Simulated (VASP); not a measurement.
# TlBr (Pm-3m) in VASP: a series of runs

The runs below take TlBr through single point, with PBE, PBEsol.

Everything below comes from runs of VASP 6.6.1. Logs are shortened: lines on timing, memory, paths and dates and some standing lists are left out, and cuts for length are marked.

## Step 1: The cell of the first run

The structure is cubic, space group Pm-3m (No. 221). The conventional cell has a = 4.032 Å, b = 4.032 Å, c = 4.032 Å, α = 90.00°, β = 90.00°, γ = 90.00°. Within 4.6 Å of Tl (site symmetry m-3m) lie 8 Br at 3.49 Å and 6 Tl at 4.03 Å. Within 4.6 Å of Br (site symmetry m-3m) lie 8 Tl at 3.49 Å and 6 Br at 4.03 Å.

## Step 2: Single point, PBE (volume scaled by 1.04)

The input, INCAR:

```
SYSTEM = TlBr
PREC = Accurate
ENCUT = 500
EDIFF = 1E-6
ISMEAR = -1
SIGMA = 0.05
LREAL = .False.
LASPH = .True.
NELM = 120
ALGO = Normal
ISIF = 2
LWAVE = .False.
LCHARG = .True.
GGA = PE
LELF = .True.
LVHAR = .True.
NBANDS = 17
GGA_COMPAT = .False.
```

The input, KPOINTS:

```
regular mesh
0
Gamma
  7 7 7
  0 0 0
```

The input, POSCAR:

```
TlBr
1.0
    4.0323744272      0.0000000000      0.0000000000
    0.0000000000      4.0323744272      0.0000000000
    0.0000000000      0.0000000000      4.0323744272
Tl Br
1 1
Direct
    0.0000000000      0.0000000000      0.0000000000
    0.5000000000      0.5000000000      0.5000000000
```

Potentials or basis: VASP PAW PBE potentials, release 64 (Tl_d, Br).

On the command line:

```console
$ cat potpaw_PBE.64/Tl_d/POTCAR potpaw_PBE.64/Br/POTCAR > POTCAR
$ mpirun -np 1 vasp_std > vasp.out
```

OUTCAR:

```text
SYSTEM = TlBr
   PREC = Accurate
   ENCUT = 500
   EDIFF = 1E-6
   ISMEAR = -1
   LREAL = .False.
   LASPH = .True.
   NELM = 120
   ISIF = 2
   GGA = PE

 ion  position               nearest neighbor table
   1  0.000  0.000  0.000-
   2  0.500  0.500  0.500-

  LATTYP: Found a simple cubic cell.
 ALAT       =     4.0323744272

  Lattice vectors:

 A1 = (   4.0323744272,   0.0000000000,   0.0000000000)
 A2 = (   0.0000000000,   4.0323744272,   0.0000000000)
 A3 = (   0.0000000000,   0.0000000000,   4.0323744272)

Analysis of symmetry for initial positions (statically):
=====================================================================
 Subroutine PRICEL returns:
 Original cell was already a primitive cell.

 Routine SETGRP: Setting up the symmetry group for a
 simple cubic supercell.

 Subroutine GETGRP returns: Found 48 space group operations
 (whereof 48 operations were pure point group operations)
 out of a pool of 48 trial point group operations.

The static configuration has the point symmetry O_h .

Analysis of symmetry for dynamics (positions and initial velocities):
=====================================================================
 Subroutine PRICEL returns:
 Original cell was already a primitive cell.

 Routine SETGRP: Setting up the symmetry group for a
 simple cubic supercell.

 Subroutine GETGRP returns: Found 48 space group operations
 (whereof 48 operations were pure point group operations)
 out of a pool of 48 trial point group operations.

The dynamic configuration has the point symmetry O_h .

 Subroutine INISYM returns: Found 48 space group operations
 (whereof 48 operations are pure point group operations),
 and found     1 'primitive' translations

----------------------------------------------------------------------------------------

                                     Primitive cell

  volume of cell :      65.5666

  direct lattice vectors                    reciprocal lattice vectors
     4.032374427  0.000000000  0.000000000     0.247992843  0.000000000  0.000000000
     0.000000000  4.032374427  0.000000000     0.000000000  0.247992843  0.000000000
     0.000000000  0.000000000  4.032374427     0.000000000  0.000000000  0.247992843

  length of vectors
     4.032374427  4.032374427  4.032374427     0.247992843  0.247992843  0.247992843

  position of ions in fractional coordinates (direct lattice)
     0.000000000  0.000000000  0.000000000
     0.500000000  0.500000000  0.500000000

  ion indices of the primitive-cell ions
   primitive index   ion index
                 1           1
                 2           2

----------------------------------------------------------------------------------------

 KPOINTS: regular mesh

Automatic generation of k-mesh.
 Grid dimensions read from file:
 generate k-points for:    7    7    7

 Generating k-lattice:

  Cartesian coordinates                     Fractional coordinates (reciprocal lattice)
     0.035427549  0.000000000  0.000000000     0.142857143  0.000000000  0.000000000
     0.000000000  0.035427549  0.000000000     0.000000000  0.142857143  0.000000000
     0.000000000  0.000000000  0.035427549     0.000000000  0.000000000  0.142857143

  Length of vectors
     0.035427549  0.035427549  0.035427549

  Shift w.r.t. Gamma in fractional coordinates (k-lattice)
     0.000000000  0.000000000  0.000000000

 Subroutine IBZKPT returns following result:
 ===========================================

 Found     20 irreducible k-points:

 Following reciprocal coordinates:
            Coordinates               Weight
  0.000000  0.000000  0.000000      1.000000
  0.142857  0.000000  0.000000      6.000000
  0.285714  0.000000  0.000000      6.000000
  0.428571  0.000000  0.000000      6.000000
  0.142857  0.142857  0.000000     12.000000
  0.285714  0.142857  0.000000     24.000000
[... 12 lines left out ...]
  0.428571  0.428571  0.285714     24.000000
  0.428571  0.428571  0.428571      8.000000
   k-points           NKPTS =     20   k-points in BZ     NKDIM =     20   number of bands    NBANDS=     17
   number of dos      NEDOS =    301   number of ions     NIONS =      2
   total plane-waves  NPLWV =  27000
   dimension x,y,z NGX =    30 NGY =   30 NGZ =   30
   dimension x,y,z NGXF=    60 NGYF=   60 NGZF=   60
   ions per type =               1   1
   NGX,Y,Z   is equivalent  to a cutoff of  12.37, 12.37, 12.37 a.u.
   NGXF,Y,Z  is equivalent  to a cutoff of  24.74, 24.74, 24.74 a.u.
 SYSTEM =  TlBr
   PREC   = accura    normal or accurate (medium, high low for compatibility)
   ISTART =      0    job   : 0-new  1-cont  2-samecut
   ICHARG =      2    charge: 1-file 2-atom 10-const
   ISPIN  =      1    spin polarized calculation?
   LNONCOLLINEAR =      F non collinear calculations
   LSORBIT =      F    spin-orbit coupling
   LASPH  =      T    aspherical Exc in radial PAW
   ENCUT  =  500.0 eV  36.75 Ry    6.06 a.u.   7.35  7.35  7.35*2*pi/ulx,y,z
   NELM   =    120;   NELMIN=  2; NELMDL= -5     # of ELM steps
   EDIFF  = 0.1E-05   stopping-criterion for ELM
   LREAL  =      F    real-space projection
   EDIFFG = 0.1E-04   stopping-criterion for IOM
   NSW    =      0    number of steps for IOM
   IBRION =     -1    ionic relax: 0-MD 1-quasi-New 2-CG
   NFREE  =      0    steps in history (QN), initial steepest desc. (CG)
   ISIF   =      2    stress and relaxation
   ISYM   =      2    0-nonsym 1-usesym 2-fastsym
   POTIM  = 0.5000    time-step for ionic-motion
   TEBEG  =    0.0;   TEEND  =   0.0 temperature during run
   PSTRESS=    0.0 pullay stress
   NELECT =      20.0000    total number of electrons
   NUPDOWN=      -1.0000    fix difference up-down
   EMIN   =  10.00;   EMAX   =-10.00  energy-range for DOS
   EFERMI =   0.00;   METHOD = LEGACY
   ISMEAR =    -1;   SIGMA  =   0.05  broadening in eV -4-tet -1-fermi 0-gaus
   EFERMI_NEDOS =   21; number of points for ismear=-14 and -15
   IALGO  =     38    algorithm
   IMIX   =      4    mixing-type and parameters
     AMIX     =   0.40;   BMIX     =  1.00
     AMIX_MAG =   1.60;   BMIX_MAG =  1.00
  volume/ion in A,a.u.               =      32.78       221.23
  Fermi-wavevector in a.u.,A,eV,Ry     =   1.102023  2.082521 16.523658  1.214455
  Thomas-Fermi vector in A             =   2.238459
   LORBIT       =      0    0 simple, 1 ext, 2 COOP (PROOUT), +10 PAW based schemes
   GGA     = PE    functional components
   LHFCALC =     F    Hartree Fock is set to
   AEXX    =    0.0000 exact exchange contribution
   IVDW    =     0    specifies the selected vdW correction
   LEPSILON=     F    determine dielectric tensor
   LRPA    =     F    only Hartree local field effects (RPA)
 non-spin polarized calculation
  energy-cutoff  :      500.00
  volume of cell :       65.57
 maximum number of plane-waves:      1743
 NGX is ok and might be reduce to    30
   NGX = 15   NGY = 15   NGZ = 15

 number of electron      20.0000003 magnetization

 Free energy of the ion-electron system (eV)
  ---------------------------------------------------
  ext. energy  EPLUGINS =         0.00000000
  ---------------------------------------------------
  free energy    TOTEN  =        -5.54467697 eV

  energy without entropy =       -5.54467697  energy(sigma->0) =       -5.54467697

 E-fermi :   2.9466     XC(G=0):  -8.7845

 val. band max:        1.8274532481   @ k =   0.4286   0.0000   0.0000
 cond. band min:       4.1804199390   @ k =   0.4286   0.0000   0.0000
 fundamental gap:      2.3529666909
 Fermi energy:         2.9465734634

 k-point     1 :       0.0000    0.0000    0.0000
  band No.  band energies     occupation
      1     -11.5385      2.00000
      2      -8.0613      2.00000
      3      -8.0613      2.00000
      4      -7.9039      2.00000
      5      -7.9039      2.00000
      6      -7.9039      2.00000
[... 9 lines left out ...]
     16      12.7750      0.00000
     17      15.3552      0.00000

 k-point     2 :       0.1429    0.0000    0.0000
  band No.  band energies     occupation
      1     -11.5012      2.00000
      2      -8.0596      2.00000
      3      -8.0390      2.00000
      4      -7.9137      2.00000
      5      -7.9137      2.00000
      6      -7.9030      2.00000
[... 9 lines left out ...]
     16      13.8587      0.00000
     17      15.0661      0.00000

 k-point     3 :       0.2857    0.0000    0.0000
  band No.  band energies     occupation
      1     -11.4147      2.00000
      2      -8.0559      2.00000
      3      -7.9901      2.00000
      4      -7.9357      2.00000
      5      -7.9357      2.00000
      6      -7.9010      2.00000
[... 9 lines left out ...]
     16      13.6367      0.00000
     17      15.2125      0.00000

 k-point     4 :       0.4286    0.0000    0.0000
  band No.  band energies     occupation
      1     -11.3421      2.00000
      2      -8.0530      2.00000
      3      -7.9531      2.00000
      4      -7.9531      2.00000
      5      -7.9522      2.00000
      6      -7.8995      2.00000
[... 9 lines left out ...]
     16      14.2418      0.00000
     17      15.4796      0.00000

 k-point     5 :       0.1429    0.1429    0.0000
  band No.  band energies     occupation
      1     -11.4671      2.00000
      2      -8.0480      2.00000
      3      -8.0263      2.00000
      4      -7.9207      2.00000
      5      -7.9141      2.00000
      6      -7.9110      2.00000
[... 9 lines left out ...]
     16      13.3764      0.00000
     17      14.2238      0.00000

 k-point     6 :       0.2857    0.1429    0.0000
  band No.  band energies     occupation
      1     -11.3880      2.00000
      2      -8.0407      2.00000
      3      -7.9797      2.00000
      4      -7.9356      2.00000
      5      -7.9339      2.00000
      6      -7.9096      2.00000
[... 9 lines left out ...]
     16      13.2798      0.00000
     17      13.9239      0.00000

 k-point     7 :       0.4286    0.1429    0.0000
  band No.  band energies     occupation
      1     -11.3221      2.00000
      2      -8.0372      2.00000
      3      -7.9506      2.00000
      4      -7.9471      2.00000
      5      -7.9408      2.00000
      6      -7.9076      2.00000
[... 9 lines left out ...]
     16      14.1652      0.00000
     17      14.2067      0.00000

 k-point     8 :       0.2857    0.2857    0.0000
  band No.  band energies     occupation
      1     -11.3270      2.00000
      2      -8.0203      2.00000
      3      -7.9430      2.00000
      4      -7.9338      2.00000
      5      -7.9317      2.00000
      6      -7.9269      2.00000
[... 9 lines left out ...]
     16      13.1146      0.00000
     17      13.5026      0.00000
[... 123 lines left out ...]
      1     -11.2515      2.00000
      2      -7.9874      2.00000
      3      -7.9674      2.00000
      4      -7.9395      2.00000
      5      -7.9213      2.00000
      6      -7.9037      2.00000
[... 9 lines left out ...]
     16      12.7493      0.00000
     17      14.7387      0.00000

 k-point    16 :       0.4286    0.4286    0.1429
  band No.  band energies     occupation
      1     -11.2114      2.00000
      2      -7.9735      2.00000
      3      -7.9596      2.00000
      4      -7.9544      2.00000
      5      -7.9250      2.00000
      6      -7.8703      2.00000
[... 9 lines left out ...]
     16      12.9649      0.00000
     17      14.4351      0.00000

 k-point    17 :       0.2857    0.2857    0.2857
  band No.  band energies     occupation
      1     -11.2420      2.00000
      2      -7.9689      2.00000
      3      -7.9689      2.00000
      4      -7.9382      2.00000
      5      -7.9382      2.00000
      6      -7.9185      2.00000
[... 9 lines left out ...]
     16      12.3820      0.00000
     17      16.0615      0.00000

 k-point    18 :       0.4286    0.2857    0.2857
  band No.  band energies     occupation
      1     -11.1933      2.00000
      2      -7.9905      2.00000
      3      -7.9670      2.00000
      4      -7.9368      2.00000
      5      -7.9317      2.00000
      6      -7.8942      2.00000
[... 9 lines left out ...]
     16      13.1490      0.00000
     17      16.4280      0.00000

 k-point    19 :       0.4286    0.4286    0.2857
  band No.  band energies     occupation
      1     -11.1452      2.00000
      2      -7.9938      2.00000
      3      -7.9865      2.00000
      4      -7.9575      2.00000
      5      -7.9147      2.00000
      6      -7.8689      2.00000
[... 9 lines left out ...]
     16      13.6661      0.00000
     17      16.8720      0.00000

 k-point    20 :       0.4286    0.4286    0.4286
  band No.  band energies     occupation
      1     -11.0899      2.00000
      2      -8.0118      2.00000
      3      -8.0118      2.00000
      4      -7.9947      2.00000
      5      -7.8678      2.00000
      6      -7.8678      2.00000
[... 9 lines left out ...]
     16      14.1585      0.00000
     17      18.0832      0.00000

------------------------ aborting loop because EDIFF is reached ----------------------------------------

  FORCE on cell =-STRESS in cart. coord.  units (eV):
  Direction    XX          YY          ZZ          XY          YZ          ZX
  --------------------------------------------------------------------------------------
  -------------------------------------------------------------------------------------
  Total        0.1123726      0.1123726      0.1123726      0.0000000      0.0000000     -0.0000000
  in kB        2.7459239      2.7459239      2.7459239      0.0000000      0.0000000     -0.0000000
  external PRESSURE =       2.7459239 kB  Pullay stress =       0.0000000 kB

 VOLUME and BASIS-vectors are now :
 -----------------------------------------------------------------------------
  energy-cutoff  :      500.00
  volume of cell :       65.57
      direct lattice vectors                 reciprocal lattice vectors
     4.032374427  0.000000000  0.000000000     0.247992843  0.000000000  0.000000000
     0.000000000  4.032374427  0.000000000     0.000000000  0.247992843  0.000000000
     0.000000000  0.000000000  4.032374427     0.000000000  0.000000000  0.247992843

 POSITION                                       TOTAL-FORCE (eV/Angst)
 -----------------------------------------------------------------------------------
      0.00000      0.00000      0.00000         0.000000      0.000000      0.000000
      2.01619      2.01619      2.01619         0.000000      0.000000      0.000000
 -----------------------------------------------------------------------------------
    total drift:                               -0.000000     -0.000000     -0.000000

  FREE ENERGIE OF THE ION-ELECTRON SYSTEM (eV)
  ---------------------------------------------------
  free  energy   TOTEN  =        -5.5446769738 eV

  energy  without entropy=       -5.5446769738  energy(sigma->0) =       -5.54467697
```

It used 24 s of CPU time on 1 thread of AMD EPYC 7R13 Processor (Zen 3) (shared host).

What came out:

| Property | Result |
| --- | --- |
| Free energy | -5.5447 eV |
| Pressure | 0.3 GPa |
| Band gap on the k mesh | 2.35 eV, direct |

Levels at points of the mesh, in eV from the valence-band top:
```tsv
k point	band 7	band 8	band 9	band 10	band 11	band 12	band 13	band 14
(0.00, 0.00, 0.00)	-4.41	-0.99	-0.99	-0.99	7.24	7.24	7.24	7.26
```

Caveat: spin-orbit coupling is left out, which moves the levels of the heavy elements. A k mesh can miss the band edges.

## Step 3: Single point, PBEsol (volume scaled by 0.94)

The input, INCAR:

```
SYSTEM = TlBr
PREC = Accurate ; ENCUT = 500
EDIFF = 1E-6 ; ISMEAR = -1
SIGMA = 0.05 ; LREAL = .False.
LASPH = .True. ; NELM = 120
ALGO = Normal ; ISIF = 2
LWAVE = .False. ; LCHARG = .False.
GGA = PS ; NBANDS = 17
GGA_COMPAT = .False.
```

The input, KPOINTS:

```
Automatic mesh
0
Gamma
  7 7 7
  0 0 0
```

The input, POSCAR:

```
TlBr
1.0
    3.8987527127      0.0000000000      0.0000000000
    0.0000000000      3.8987527127      0.0000000000
    0.0000000000      0.0000000000      3.8987527127
Tl Br
1 1
Direct
    0.0000000000      0.0000000000      0.0000000000
    0.5000000000      0.5000000000      0.5000000000
```

Potentials or basis: VASP PAW PBE potentials, release 64 (Tl_d, Br).

On the command line:

```console
$ cat potpaw_PBE.64/Tl_d/POTCAR potpaw_PBE.64/Br/POTCAR > POTCAR
$ mpirun -np 1 vasp_std > vasp.out
```

It took 17 s on 1 thread of Intel Xeon 8259CL, shared host; peak memory 0.16 GiB.

Results (log left out):

```yaml
Free_energy: -6.0310 eV
Pressure: 0.3 GPa
Band_gap_on_the_k_mesh: 2.11 eV, direct
```

Levels at points of the mesh, in eV from the valence-band top:
| k point | band 8 | band 9 | band 10 | band 11 | band 12 | band 13 |
| --- | --- | --- | --- | --- | --- | --- |
| (0.00, 0.00, 0.00) | -1.39 | -1.39 | -1.39 | 6.90 | 6.90 | 7.59 |

Caveat: the PAW data sets were made with another functional, which shifts forces and pressure a little; spin-orbit coupling is left out, which moves the levels of the heavy elements. A k mesh can miss the band edges.
